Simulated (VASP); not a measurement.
# YTl4P (P-6m2) in VASP: a series of runs

Runs on YTl4P. Level: PBE. Tasks: single point.

Everything below comes from runs of VASP 6.6.1. Logs are shortened: lines on timing, memory, paths and dates and some standing lists are left out, and cuts for length are marked.

### Step 1. The cell of the first run

It takes space group P-6m2 (No. 187, hexagonal). The conventional cell has a = 6.319 Å, b = 6.319 Å, c = 5.078 Å, α = 90.00°, β = 90.00°, γ = 120.00°. Within 4.8 Å of Y (site symmetry -6m2) lie 15 Tl at 3.65 to 4.05 Å and 3 P at 3.65 Å. Within 4.1 Å of Tl (site symmetry -6m2) lie 6 Tl at 3.14 Å and 3 Y at 3.65 Å and 3 P at 3.65 Å. Tl (site symmetry mm2) has 6 Tl at 3.11 to 3.21 Å and 2 P at 3.11 Å and 4 Y at 4.05 Å within 4.1 Å. Within 4.1 Å of P (site symmetry -6m2) lie 9 Tl at 3.11 to 3.65 Å and 3 Y at 3.65 Å.

The cell was generated, and may not be a known phase.

### Step 2. Single point, PBE

INCAR

```
  ALGO = Normal
  EDIFF = 1E-6
  ENCUT = 500
  GGA = PE
  GGA_COMPAT = F
  ISIF = 2
  ISMEAR = 0
  LASPH = T
  LCHARG = F
  LREAL = F
  LWAVE = F
  NBANDS = 43
  NELM = 120
  PREC = Accurate
  SIGMA = 0.2
```

KPOINTS

```
k-points
0
Gamma
  3 3 3
```

POSCAR

```
YTl4P
1.0
    6.3189831517     -0.0000000028      0.0000000000
   -3.1594915734      5.4723999369      0.0000000000
    0.0000000000      0.0000000000      5.0780824504
Y Tl P
1 4 1
Direct
    0.0000000000      0.0000000000      0.0000000000
    0.6666666667      0.3333333333      0.0000000000
    1.0055049724      0.5027524862      0.5000000000
    0.4972475138      0.5027524862      0.5000000000
    0.4972475138     -0.0055049724      0.5000000000
    0.3333333333      0.6666666667      0.0000000000
```

Potentials or basis: VASP PAW PBE potentials, release 64 (Y_sv, Tl_d, P).

On the command line:

```
$ cat potpaw_PBE.64/Y_sv/POTCAR potpaw_PBE.64/Tl_d/POTCAR potpaw_PBE.64/P/POTCAR > POTCAR
$ mpirun -np 1 vasp_std > vasp.out
```

OUTCAR:

```text
EDIFF = 1E-6
   ENCUT = 500
   GGA = PE
   ISIF = 2
   ISMEAR = 0
   LASPH = T
   LREAL = F
   NELM = 120
   PREC = Accurate

 ion  position               nearest neighbor table
   1  0.000  0.000  0.000-   2 3.65   6 3.65   2 3.65   6 3.65   2 3.65   6 3.65   5 4.05   5 4.05
                             5 4.05   5 4.05   3 4.05   3 4.05   3 4.05   3 4.05   4 4.05   4 4.05
   2  0.667  0.333  0.000-   3 3.14   3 3.14   5 3.14   5 3.14   4 3.14   4 3.14   1 3.65   1 3.65
                             1 3.65
   3  0.006  0.503  0.500-   4 3.11   5 3.11   6 3.11   6 3.11   2 3.14   2 3.14   4 3.21   5 3.21
                             1 4.05   1 4.05   1 4.05   1 4.05
   4  0.497  0.503  0.500-   3 3.11   5 3.11   6 3.11   6 3.11   2 3.14   2 3.14   3 3.21   5 3.21
                             1 4.05   1 4.05   1 4.05   1 4.05
   5  0.497  0.994  0.500-   4 3.11   3 3.11   6 3.11   6 3.11   2 3.14   2 3.14   4 3.21   3 3.21
                             1 4.05   1 4.05   1 4.05   1 4.05
   6  0.333  0.667  0.000-   3 3.11   3 3.11   5 3.11   5 3.11   4 3.11   4 3.11   1 3.65   1 3.65
                             1 3.65

  LATTYP: Found a hexagonal cell.
 ALAT       =     6.3189831517
 C/A-ratio  =     0.8036233566

  Lattice vectors:

 A1 = (   6.3189831517,  -0.0000000028,   0.0000000000)
 A2 = (  -3.1594915734,   5.4723999369,   0.0000000000)
 A3 = (   0.0000000000,   0.0000000000,   5.0780824504)

Analysis of symmetry for initial positions (statically):
=====================================================================
 Subroutine PRICEL returns:
 Original cell was already a primitive cell.

 Routine SETGRP: Setting up the symmetry group for a
 hexagonal supercell.

 Subroutine GETGRP returns: Found 12 space group operations
 (whereof 12 operations were pure point group operations)
 out of a pool of 24 trial point group operations.

The static configuration has the point symmetry D_3h.

Analysis of symmetry for dynamics (positions and initial velocities):
=====================================================================
 Subroutine PRICEL returns:
 Original cell was already a primitive cell.

 Routine SETGRP: Setting up the symmetry group for a
 hexagonal supercell.

 Subroutine GETGRP returns: Found 12 space group operations
 (whereof 12 operations were pure point group operations)
 out of a pool of 24 trial point group operations.

The dynamic configuration has the point symmetry D_3h.

 Subroutine INISYM returns: Found 12 space group operations
 (whereof 12 operations are pure point group operations),
 and found     1 'primitive' translations

----------------------------------------------------------------------------------------

                                     Primitive cell

  volume of cell :     175.6001

  direct lattice vectors                    reciprocal lattice vectors
     6.318983152 -0.000000003  0.000000000     0.158253310  0.091367591  0.000000000
    -3.159491573  5.472399937  0.000000000     0.000000000  0.182735182  0.000000000
     0.000000000  0.000000000  5.078082450     0.000000000  0.000000000  0.196924727

  length of vectors
     6.318983152  6.318983152  5.078082450     0.182735182  0.182735182  0.196924727

  position of ions in fractional coordinates (direct lattice)
     0.000000000  0.000000000  0.000000000
     0.666666667  0.333333333  0.000000000
     0.005504972  0.502752486  0.500000000
     0.497247514  0.502752486  0.500000000
     0.497247514  0.994495028  0.500000000
     0.333333333  0.666666667  0.000000000

  ion indices of the primitive-cell ions
   primitive index   ion index
                 1           1
                 2           2
                 3           3
                 4           4
                 5           5
                 6           6

----------------------------------------------------------------------------------------

 KPOINTS: k-points

Automatic generation of k-mesh.
 Grid dimensions read from file:
 generate k-points for:    3    3    3

 Generating k-lattice:

  Cartesian coordinates                     Fractional coordinates (reciprocal lattice)
     0.052751103  0.030455864  0.000000000     0.333333333  0.000000000  0.000000000
     0.000000000  0.060911727  0.000000000     0.000000000  0.333333333  0.000000000
     0.000000000  0.000000000  0.065641576     0.000000000  0.000000000  0.333333333

  Length of vectors
     0.060911727  0.060911727  0.065641576

  Shift w.r.t. Gamma in fractional coordinates (k-lattice)
     0.000000000  0.000000000  0.000000000

 Subroutine IBZKPT returns following result:
 ===========================================

 Found      6 irreducible k-points:

 Following reciprocal coordinates:
            Coordinates               Weight
  0.000000  0.000000  0.000000      1.000000
  0.333333  0.000000  0.000000      6.000000
  0.333333  0.333333  0.000000      2.000000
  0.000000  0.000000  0.333333      2.000000
  0.333333  0.000000  0.333333     12.000000
  0.333333  0.333333  0.333333      4.000000
   k-points           NKPTS =      6   k-points in BZ     NKDIM =      6   number of bands    NBANDS=     43
   number of dos      NEDOS =    301   number of ions     NIONS =      6
   total plane-waves  NPLWV =  92160
   dimension x,y,z NGX =    48 NGY =   48 NGZ =   40
   dimension x,y,z NGXF=    96 NGYF=   96 NGZF=   80
   ions per type =               1   4   1
   NGX,Y,Z   is equivalent  to a cutoff of  12.63, 12.63, 13.10 a.u.
   NGXF,Y,Z  is equivalent  to a cutoff of  25.26, 25.26, 26.19 a.u.
 SYSTEM =  unknown system
   PREC   = accura    normal or accurate (medium, high low for compatibility)
   ISTART =      0    job   : 0-new  1-cont  2-samecut
   ICHARG =      2    charge: 1-file 2-atom 10-const
   ISPIN  =      1    spin polarized calculation?
   LNONCOLLINEAR =      F non collinear calculations
   LSORBIT =      F    spin-orbit coupling
   LASPH  =      T    aspherical Exc in radial PAW
   ENCUT  =  500.0 eV  36.75 Ry    6.06 a.u.  11.52 11.52  9.26*2*pi/ulx,y,z
   NELM   =    120;   NELMIN=  2; NELMDL= -5     # of ELM steps
   EDIFF  = 0.1E-05   stopping-criterion for ELM
   LREAL  =      F    real-space projection
   EDIFFG = 0.1E-04   stopping-criterion for IOM
   NSW    =      0    number of steps for IOM
   IBRION =     -1    ionic relax: 0-MD 1-quasi-New 2-CG
   NFREE  =      0    steps in history (QN), initial steepest desc. (CG)
   ISIF   =      2    stress and relaxation
   ISYM   =      2    0-nonsym 1-usesym 2-fastsym
   POTIM  = 0.5000    time-step for ionic-motion
   TEBEG  =    0.0;   TEEND  =   0.0 temperature during run
   PSTRESS=    0.0 pullay stress
   NELECT =      68.0000    total number of electrons
   NUPDOWN=      -1.0000    fix difference up-down
   EMIN   =  10.00;   EMAX   =-10.00  energy-range for DOS
   EFERMI =   0.00;   METHOD = LEGACY
   ISMEAR =     0;   SIGMA  =   0.20  broadening in eV -4-tet -1-fermi 0-gaus
   EFERMI_NEDOS =   21; number of points for ismear=-14 and -15
   IALGO  =     38    algorithm
   IMIX   =      4    mixing-type and parameters
     AMIX     =   0.40;   BMIX     =  1.00
     AMIX_MAG =   1.60;   BMIX_MAG =  1.00
  volume/ion in A,a.u.               =      29.27       197.50
  Fermi-wavevector in a.u.,A,eV,Ry     =   1.193263  2.254940 19.373020  1.423877
  Thomas-Fermi vector in A             =   2.329282
   LORBIT       =      0    0 simple, 1 ext, 2 COOP (PROOUT), +10 PAW based schemes
   GGA     = PE    functional components
   LHFCALC =     F    Hartree Fock is set to
   AEXX    =    0.0000 exact exchange contribution
   IVDW    =     0    specifies the selected vdW correction
   LEPSILON=     F    determine dielectric tensor
   LRPA    =     F    only Hartree local field effects (RPA)
 non-spin polarized calculation
 Gauss-broadening in eV      SIGMA  =   0.20
  energy-cutoff  :      500.00
  volume of cell :      175.60
 maximum number of plane-waves:      4474
 NGX is ok and might be reduce to    48
   NGX = 23   NGY = 23   NGZ = 19

 number of electron      68.0000008 magnetization

 Free energy of the ion-electron system (eV)
  ---------------------------------------------------
  ext. energy  EPLUGINS =         0.00000000
  ---------------------------------------------------
  free energy    TOTEN  =       -19.18389696 eV

  energy without entropy =      -19.13853619  energy(sigma->0) =      -19.16121657

 E-fermi :   5.5743     XC(G=0):  -9.7452

 val. band max:        5.5234093611   @ k =   0.0000   0.0000   0.0000
 cond. band min:       5.6215257059   @ k =   0.0000   0.0000   0.0000
 fundamental gap:      0.0981163447
 Fermi energy:         5.5743361059

 k-point     1 :       0.0000    0.0000    0.0000
  band No.  band energies     occupation
      1     -39.0633      2.00000
      2     -18.9943      2.00000
      3     -18.9138      2.00000
      4     -18.9138      2.00000
      5      -6.8481      2.00000
      6      -6.4102      2.00000
[... 35 lines left out ...]
     42       7.5627      0.00000
     43       8.3937      0.00000

 k-point     2 :       0.3333    0.0000    0.0000
  band No.  band energies     occupation
      1     -39.0633      2.00000
      2     -18.9944      2.00000
      3     -18.9144      2.00000
      4     -18.9139      2.00000
      5      -6.6490      2.00000
      6      -6.4116      2.00000
[... 35 lines left out ...]
     42       8.7446      0.00000
     43       8.9775      0.00000

 k-point     3 :       0.3333    0.3333    0.0000
  band No.  band energies     occupation
      1     -39.0633      2.00000
      2     -18.9944      2.00000
      3     -18.9143      2.00000
      4     -18.9142      2.00000
      5      -6.4374      2.00000
      6      -6.4176      2.00000
[... 35 lines left out ...]
     42       8.1890      0.00000
     43       8.7874      0.00000

 k-point     4 :       0.0000    0.0000    0.3333
  band No.  band energies     occupation
      1     -39.0633      2.00000
      2     -18.9981      2.00000
      3     -18.9135      2.00000
      4     -18.9135      2.00000
      5      -6.7576      2.00000
      6      -6.6126      2.00000
[... 35 lines left out ...]
     42       8.4480      0.00000
     43       8.5730      0.00000

 k-point     5 :       0.3333    0.0000    0.3333
  band No.  band energies     occupation
      1     -39.0633      2.00000
      2     -18.9980      2.00000
      3     -18.9140      2.00000
      4     -18.9136      2.00000
      5      -6.5977      2.00000
      6      -6.5053      2.00000
[... 35 lines left out ...]
     42       8.9574      0.00000
     43       9.0276      0.00000

 k-point     6 :       0.3333    0.3333    0.3333
  band No.  band energies     occupation
      1     -39.0633      2.00000
      2     -18.9979      2.00000
      3     -18.9140      2.00000
      4     -18.9139      2.00000
      5      -6.4587      2.00000
      6      -6.4197      2.00000
[... 35 lines left out ...]
     42       8.3908      0.00000
     43       8.6553      0.00000

------------------------ aborting loop because EDIFF is reached ----------------------------------------

  FORCE on cell =-STRESS in cart. coord.  units (eV):
  Direction    XX          YY          ZZ          XY          YZ          ZX
  --------------------------------------------------------------------------------------
  -------------------------------------------------------------------------------------
  Total       -0.1966517     -0.1966517      0.2757902     -0.0000000     -0.0000000      0.0000000
  in kB       -1.7942521     -1.7942521      2.5163132     -0.0000000     -0.0000000      0.0000000
  external PRESSURE =      -0.3573970 kB  Pullay stress =       0.0000000 kB

 VOLUME and BASIS-vectors are now :
 -----------------------------------------------------------------------------
  energy-cutoff  :      500.00
  volume of cell :      175.60
      direct lattice vectors                 reciprocal lattice vectors
     6.318983152 -0.000000003  0.000000000     0.158253310  0.091367591  0.000000000
    -3.159491573  5.472399937  0.000000000     0.000000000  0.182735182  0.000000000
     0.000000000  0.000000000  5.078082450     0.000000000  0.000000000  0.196924727

 POSITION                                       TOTAL-FORCE (eV/Angst)
 -----------------------------------------------------------------------------------
      0.00000      0.00000      0.00000         0.000000      0.000000     -0.000000
      3.15949      1.82413      0.00000         0.000000      0.000000     -0.000000
     -1.55366      2.75126      2.53904        -0.002541     -0.001467     -0.000000
      1.55366      2.75126      2.53904         0.002541     -0.001467     -0.000000
      0.00000      5.44227      2.53904         0.000000      0.002934      0.000000
      0.00000      3.64827      0.00000         0.000000      0.000000     -0.000000
 -----------------------------------------------------------------------------------
    total drift:                               -0.000001      0.000001      0.000000

  FREE ENERGIE OF THE ION-ELECTRON SYSTEM (eV)
  ---------------------------------------------------
  free  energy   TOTEN  =       -19.1838969551 eV

  energy  without entropy=      -19.1385361884  energy(sigma->0) =      -19.16121657
```

It took 1.8 min on 1 thread of Intel Xeon 8259CL, shared host; peak memory 0.32 GiB.

What came out:

```
Free energy            : -19.1839 eV
Pressure               : 0.0 GPa
Band gap on the k mesh : zero (bands 34 and 35 overlap by 1.10 eV)
```

Forces in eV/Å, atoms in the order of the input:
```
Y    0.000  0.000  0.000
Tl   0.000  0.000  0.000
Tl  -0.003 -0.001  0.000
Tl   0.003 -0.001  0.000
Tl   0.000  0.003  0.000
P    0.000  0.000  0.000
```

Caveat: the k points lie up to 0.41 Å⁻¹ apart, too coarse for converged energies and pressures of a metal; spin-orbit coupling is left out, which moves the levels of the heavy elements.

[end of part 1 of 2]

The gap in the log of VASP goes by the Fermi energy; the results here count the filled bands.